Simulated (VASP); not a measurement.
# Ti2Ge (P6/mmm) in VASP: a series of runs

Ti2Ge is run at these levels: PBE; tasks: single point.

Everything below comes from runs of VASP 6.6.1. Logs are shortened: lines on timing, memory, paths and dates and some standing lists are left out, and cuts for length are marked.

**1. The cell of the first run**

Symmetry: P6/mmm, No. 191, hexagonal system. Conventional cell: a = 4.472 Å, b = 4.472 Å, c = 2.735 Å, α = 90.00°, β = 90.00°, γ = 120.00°. Ti (site symmetry -6m2) has 5 Ti at 2.58 to 2.74 Å and 6 Ge at 2.92 Å within 3.4 Å. Ge (site symmetry 6/mmm) has 2 Ge at 2.74 Å and 12 Ti at 2.92 Å within 3.6 Å.

**2. Single point, PBE**

INCAR reads:

```
PREC = Accurate
ENCUT = 520
EDIFF = 1E-6
ISMEAR = 0
SIGMA = 0.1
LREAL = F
LASPH = T
NELM = 80
ALGO = Normal
ISIF = 2
LWAVE = F
LCHARG = T
GGA = PE
LELF = T
LVHAR = T
NBANDS = 26
```

KPOINTS reads:

```
Automatic mesh
0
Gamma
  6 6 4
```

POSCAR reads:

```
Ti2Ge
1.0
    4.4723659688      0.0000000000      0.0000000000
   -2.2361829844      3.8731825440      0.0000000000
    0.0000000000      0.0000000000      2.7352975260
Ti Ge
2 1
Direct
    0.3333333333      0.6666666667      0.5000000000
    0.6666666667      0.3333333333      0.5000000000
    0.0000000000      0.0000000000      0.0000000000
```

Potentials or basis: VASP PAW PBE potentials, release 64 (Ti_sv, Ge_d).

The run is started by

```sh
$ cat potpaw_PBE.64/Ti_sv/POTCAR potpaw_PBE.64/Ge_d/POTCAR > POTCAR
$ mpirun -np 1 vasp_std > vasp.out
```

OUTCAR:

```text
PREC = Accurate
   ENCUT = 520
   EDIFF = 1E-6
   ISMEAR = 0
   LREAL = F
   LASPH = T
   NELM = 80
   ISIF = 2
   GGA = PE

 ion  position               nearest neighbor table
   1  0.333  0.667  0.500-   2 2.58   2 2.58   2 2.58
   2  0.667  0.333  0.500-   1 2.58   1 2.58   1 2.58
   3  0.000  0.000  0.000-

  LATTYP: Found a hexagonal cell.
 ALAT       =     4.4723659688
 C/A-ratio  =     0.6115996645

  Lattice vectors:

 A1 = (   4.4723659688,   0.0000000000,   0.0000000000)
 A2 = (  -2.2361829844,   3.8731825440,   0.0000000000)
 A3 = (   0.0000000000,   0.0000000000,   2.7352975260)

Analysis of symmetry for initial positions (statically):
=====================================================================
 Subroutine PRICEL returns:
 Original cell was already a primitive cell.

 Routine SETGRP: Setting up the symmetry group for a
 hexagonal supercell.

 Subroutine GETGRP returns: Found 24 space group operations
 (whereof 24 operations were pure point group operations)
 out of a pool of 24 trial point group operations.

The static configuration has the point symmetry D_6h.

Analysis of symmetry for dynamics (positions and initial velocities):
=====================================================================
 Subroutine PRICEL returns:
 Original cell was already a primitive cell.

 Routine SETGRP: Setting up the symmetry group for a
 hexagonal supercell.

 Subroutine GETGRP returns: Found 24 space group operations
 (whereof 24 operations were pure point group operations)
 out of a pool of 24 trial point group operations.

The dynamic configuration has the point symmetry D_6h.

 Subroutine INISYM returns: Found 24 space group operations
 (whereof 24 operations are pure point group operations),
 and found     1 'primitive' translations

----------------------------------------------------------------------------------------

                                     Primitive cell

  volume of cell :      47.3816

  direct lattice vectors                    reciprocal lattice vectors
     4.472365969  0.000000000  0.000000000     0.223595298  0.129092805  0.000000000
    -2.236182984  3.873182544  0.000000000     0.000000000  0.258185611  0.000000000
     0.000000000  0.000000000  2.735297526     0.000000000  0.000000000  0.365590942

  length of vectors
     4.472365969  4.472365969  2.735297526     0.258185611  0.258185611  0.365590942

  position of ions in fractional coordinates (direct lattice)
     0.333333333  0.666666667  0.500000000
     0.666666667  0.333333333  0.500000000
     0.000000000  0.000000000  0.000000000

  ion indices of the primitive-cell ions
   primitive index   ion index
                 1           1
                 2           2
                 3           3

----------------------------------------------------------------------------------------

 KPOINTS: Automatic mesh

Automatic generation of k-mesh.
 Grid dimensions read from file:
 generate k-points for:    6    6    4

 Generating k-lattice:

  Cartesian coordinates                     Fractional coordinates (reciprocal lattice)
     0.037265883  0.021515468  0.000000000     0.166666667 -0.000000000  0.000000000
     0.000000000  0.043030935  0.000000000     0.000000000  0.166666667  0.000000000
     0.000000000  0.000000000  0.091397736     0.000000000  0.000000000  0.250000000

  Length of vectors
     0.043030935  0.043030935  0.091397736

  Shift w.r.t. Gamma in fractional coordinates (k-lattice)
     0.000000000  0.000000000  0.000000000

 Subroutine IBZKPT returns following result:
 ===========================================

 Found     21 irreducible k-points:

 Following reciprocal coordinates:
            Coordinates               Weight
  0.000000  0.000000  0.000000      1.000000
  0.166667  0.000000  0.000000      6.000000
  0.333333  0.000000  0.000000      6.000000
  0.500000 -0.000000  0.000000      3.000000
  0.166667  0.166667  0.000000      6.000000
  0.333333  0.166667  0.000000     12.000000
[... 13 lines left out ...]
  0.333333  0.166667  0.500000     12.000000
  0.333333  0.333333  0.500000      2.000000
   k-points           NKPTS =     21   k-points in BZ     NKDIM =     21   number of bands    NBANDS=     26
   number of dos      NEDOS =    301   number of ions     NIONS =      3
   total plane-waves  NPLWV =  25920
   dimension x,y,z NGX =    36 NGY =   36 NGZ =   20
   dimension x,y,z NGXF=    72 NGYF=   72 NGZF=   40
   ions per type =               2   1
   NGX,Y,Z   is equivalent  to a cutoff of  13.38, 13.38, 12.16 a.u.
   NGXF,Y,Z  is equivalent  to a cutoff of  26.76, 26.76, 24.31 a.u.
 SYSTEM =  unknown system
   PREC   = accura    normal or accurate (medium, high low for compatibility)
   ISTART =      0    job   : 0-new  1-cont  2-samecut
   ICHARG =      2    charge: 1-file 2-atom 10-const
   ISPIN  =      1    spin polarized calculation?
   LNONCOLLINEAR =      F non collinear calculations
   LSORBIT =      F    spin-orbit coupling
   LASPH  =      T    aspherical Exc in radial PAW
   ENCUT  =  520.0 eV  38.22 Ry    6.18 a.u.   8.32  8.32  5.09*2*pi/ulx,y,z
   NELM   =     80;   NELMIN=  2; NELMDL= -5     # of ELM steps
   EDIFF  = 0.1E-05   stopping-criterion for ELM
   LREAL  =      F    real-space projection
   EDIFFG = 0.1E-04   stopping-criterion for IOM
   NSW    =      0    number of steps for IOM
   IBRION =     -1    ionic relax: 0-MD 1-quasi-New 2-CG
   NFREE  =      0    steps in history (QN), initial steepest desc. (CG)
   ISIF   =      2    stress and relaxation
   ISYM   =      2    0-nonsym 1-usesym 2-fastsym
   POTIM  = 0.5000    time-step for ionic-motion
   TEBEG  =    0.0;   TEEND  =   0.0 temperature during run
   PSTRESS=    0.0 pullay stress
   NELECT =      38.0000    total number of electrons
   NUPDOWN=      -1.0000    fix difference up-down
   EMIN   =  10.00;   EMAX   =-10.00  energy-range for DOS
   EFERMI =   0.00;   METHOD = LEGACY
   ISMEAR =     0;   SIGMA  =   0.10  broadening in eV -4-tet -1-fermi 0-gaus
   EFERMI_NEDOS =   21; number of points for ismear=-14 and -15
   IALGO  =     38    algorithm
   IMIX   =      4    mixing-type and parameters
     AMIX     =   0.40;   BMIX     =  1.00
     AMIX_MAG =   1.60;   BMIX_MAG =  1.00
  volume/ion in A,a.u.               =      15.79       106.58
  Fermi-wavevector in a.u.,A,eV,Ry     =   1.521012  2.874297 31.476787  2.313479
  Thomas-Fermi vector in A             =   2.629785
   LORBIT       =      0    0 simple, 1 ext, 2 COOP (PROOUT), +10 PAW based schemes
   GGA     = PE    functional components
   LHFCALC =     F    Hartree Fock is set to
   AEXX    =    0.0000 exact exchange contribution
   IVDW    =     0    specifies the selected vdW correction
   LEPSILON=     F    determine dielectric tensor
   LRPA    =     F    only Hartree local field effects (RPA)
 non-spin polarized calculation
 Gauss-broadening in eV      SIGMA  =   0.10
  energy-cutoff  :      520.00
  volume of cell :       47.38
 maximum number of plane-waves:      1292
 NGX is ok and might be reduce to    36

 number of electron      38.0000021 magnetization

 Free energy of the ion-electron system (eV)
  ---------------------------------------------------
  ext. energy  EPLUGINS =         0.00000000
  ---------------------------------------------------
  free energy    TOTEN  =       -20.46065130 eV

  energy without entropy =      -20.43829799  energy(sigma->0) =      -20.44947465

 E-fermi :   9.3214     XC(G=0): -12.0195

 val. band max:        9.3123624058   @ k =   0.1667   0.0000   0.5000
 cond. band min:       9.3304964865   @ k =   0.5000  -0.0000   0.2500
 fundamental gap:      0.0181340807
 Fermi energy:         9.3213578789

 k-point     1 :       0.0000    0.0000    0.0000
  band No.  band energies     occupation
      1     -47.2881      2.00000
      2     -47.0541      2.00000
      3     -23.8272      2.00000
      4     -23.8272      2.00000
      5     -23.2348      2.00000
      6     -23.1613      2.00000
[... 18 lines left out ...]
     25      12.6107      0.00000
     26      13.8872      0.00000

 k-point     2 :       0.1667    0.0000    0.0000
  band No.  band energies     occupation
      1     -47.2745      2.00000
      2     -47.0681      2.00000
      3     -23.8445      2.00000
      4     -23.7968      2.00000
      5     -23.2261      2.00000
      6     -23.1943      2.00000
[... 18 lines left out ...]
     25      12.6846      0.00000
     26      12.8673      0.00000

 k-point     3 :       0.3333    0.0000    0.0000
  band No.  band energies     occupation
      1     -47.2393      2.00000
      2     -47.1042      2.00000
      3     -23.8768      2.00000
      4     -23.7252      2.00000
      5     -23.2709      2.00000
      6     -23.2034      2.00000
[... 18 lines left out ...]
     25      12.3237      0.00000
     26      12.8125      0.00000

 k-point     4 :       0.5000   -0.0000    0.0000
  band No.  band energies     occupation
      1     -47.2109      2.00000
      2     -47.1330      2.00000
      3     -23.8919      2.00000
      4     -23.6797      2.00000
      5     -23.3189      2.00000
      6     -23.1852      2.00000
[... 18 lines left out ...]
     25      12.3152      0.00000
     26      12.8709      0.00000
[... 409 lines left out ...]
      1     -47.1641      2.00000
      2     -47.0132      2.00000
      3     -23.8540      2.00000
      4     -23.7827      2.00000
      5     -23.7005      2.00000
      6     -23.6476      2.00000
[... 18 lines left out ...]
     25      13.1414      0.00000
     26      13.5553      0.00000

 k-point    20 :       0.3333    0.1667    0.5000
  band No.  band energies     occupation
      1     -47.1267      2.00000
      2     -47.0513      2.00000
      3     -23.8152      2.00000
      4     -23.8119      2.00000
      5     -23.7390      2.00000
      6     -23.5562      2.00000
[... 18 lines left out ...]
     25      12.5724      0.00000
     26      13.3197      0.00000

 k-point    21 :       0.3333    0.3333    0.5000
  band No.  band energies     occupation
      1     -47.0891      2.00000
      2     -47.0891      2.00000
      3     -23.8299      2.00000
      4     -23.7771      2.00000
      5     -23.7771      2.00000
      6     -23.4208      2.00000
[... 18 lines left out ...]
     25      12.9207      0.00000
     26      12.9207      0.00000

------------------------ aborting loop because EDIFF is reached ----------------------------------------

  FORCE on cell =-STRESS in cart. coord.  units (eV):
  Direction    XX          YY          ZZ          XY          YZ          ZX
  --------------------------------------------------------------------------------------
  -------------------------------------------------------------------------------------
  Total       -0.0522905     -0.0522905     -0.0930572      0.0000000     -0.0000000      0.0000000
  in kB       -1.7681670     -1.7681670     -3.1466652      0.0000000     -0.0000000      0.0000000
  external PRESSURE =      -2.2276664 kB  Pullay stress =       0.0000000 kB

 VOLUME and BASIS-vectors are now :
 -----------------------------------------------------------------------------
  energy-cutoff  :      520.00
  volume of cell :       47.38
      direct lattice vectors                 reciprocal lattice vectors
     4.472365969  0.000000000  0.000000000     0.223595298  0.129092805  0.000000000
    -2.236182984  3.873182544  0.000000000     0.000000000  0.258185611  0.000000000
     0.000000000  0.000000000  2.735297526     0.000000000  0.000000000  0.365590942

 POSITION                                       TOTAL-FORCE (eV/Angst)
 -----------------------------------------------------------------------------------
     -0.00000      2.58212      1.36765        -0.000000     -0.000000     -0.000000
      2.23618      1.29106      1.36765         0.000000      0.000000      0.000000
      0.00000      0.00000      0.00000        -0.000000      0.000000      0.000000
 -----------------------------------------------------------------------------------
    total drift:                                0.000000      0.000000     -0.000000

  FREE ENERGIE OF THE ION-ELECTRON SYSTEM (eV)
  ---------------------------------------------------
  free  energy   TOTEN  =       -20.4606513018 eV

  energy  without entropy=      -20.4382979886  energy(sigma->0) =      -20.44947465
```

It took 15 s on 1 thread of AMD EPYC 9R45 (Zen 5), shared host; peak memory 0.14 GiB.

Results:

```yaml
Free_energy: -20.4607 eV
Pressure: -0.2 GPa
Band_gap_on_the_k_mesh: zero (bands 19 and 20 overlap by 0.56 eV)
```

Caveat: the k points lie up to 0.57 Å⁻¹ apart, too coarse for converged energies and pressures of a metal.

**3. Single point, PBE**

This run uses another cell than the first one, of 14.63 Å³/atom.

INCAR reads:

```
PREC     = Accurate       # precision mode
ENCUT    = 520            # plane-wave cutoff, eV
EDIFF    = 1E-7           # SCF threshold, eV
ISMEAR   = 0              # smearing method
SIGMA    = 0.1            # smearing width, eV
LREAL    = False          # projectors in reciprocal space
LASPH    = True           # aspherical terms in the spheres
NELM     = 80             # most SCF steps
ALGO     = Normal         # electronic algorithm
ISIF     = 2              # what is computed and relaxed
LWAVE    = False          # write WAVECAR
LCHARG   = False          # write CHGCAR
GGA      = PE             # functional
NBANDS   = 26             # bands
```

KPOINTS reads:

```
regular mesh
0
Gamma
  6 6 6
```

POSCAR reads:

```
Ti2Ge
1.0
    3.6070548162      0.0000000000      0.0000000000
   -1.8035274081      3.1238011037      0.0000000000
    0.0000000000      0.0000000000      3.8946605158
Ti Ge
2 1
Direct
    0.3333333333      0.6666666667      0.5000000000
    0.6666666667      0.3333333333      0.5000000000
    0.0000000000      0.0000000000      0.0000000000
```

Potentials or basis: VASP PAW PBE potentials, release 64 (Ti_sv, Ge_d).

The run is started by

```sh
$ cat potpaw_PBE.64/Ti_sv/POTCAR potpaw_PBE.64/Ge_d/POTCAR > POTCAR
$ mpirun -np 1 vasp_std > vasp.out
```

Wall time 19 s (1 thread of AMD EPYC 9R45 (Zen 5), shared host); peak memory 0.14 GiB.

Results (log left out):

- Free energy: -16.6109 eV
- Pressure: 26.1 GPa
- Band gap on the k mesh: zero (bands 19 and 20 overlap by 1.05 eV)

Stress tensor (GPa, compression positive):
```
 45.09   0.00   0.00
  0.00  45.09   0.00
  0.00   0.00 -11.86
```

Levels at points of the mesh, in eV from the Fermi level:
| k point | band 15 | band 16 | band 17 | band 18 | band 19 | band 20 | band 21 | band 22 | band 23 | band 24 |
| --- | --- | --- | --- | --- | --- | --- | --- | --- | --- | --- |
| (0.00, 0.00, 0.00) | -2.25 | -0.71 | -0.53 | -0.53 | -0.30 | -0.30 | 2.20 | 2.20 | 3.25 | 3.41 |
| (0.50, 0.00, 0.00) | -5.09 | -2.68 | -1.81 | -1.24 | -1.20 | 0.74 | 0.98 | 1.15 | 1.98 | 4.95 |
| (0.00, 0.00, 0.50) | -5.51 | -0.85 | -0.85 | -0.19 | 0.61 | 0.61 | 0.89 | 0.89 | 2.30 | 2.30 |
| (0.50, 0.00, 0.50) | -4.49 | -3.97 | -2.98 | -0.84 | 0.48 | 0.81 | 1.54 | 1.94 | 2.92 | 4.10 |

Caveat: atoms lie so close that the PAW spheres overlap strongly, which falsifies energies and pressures; the stress differs along the axes, from -12 to 45 GPa.

(Continued in part 2 of 2.)

The gap in the log of VASP goes by the Fermi energy; the results here count the filled bands.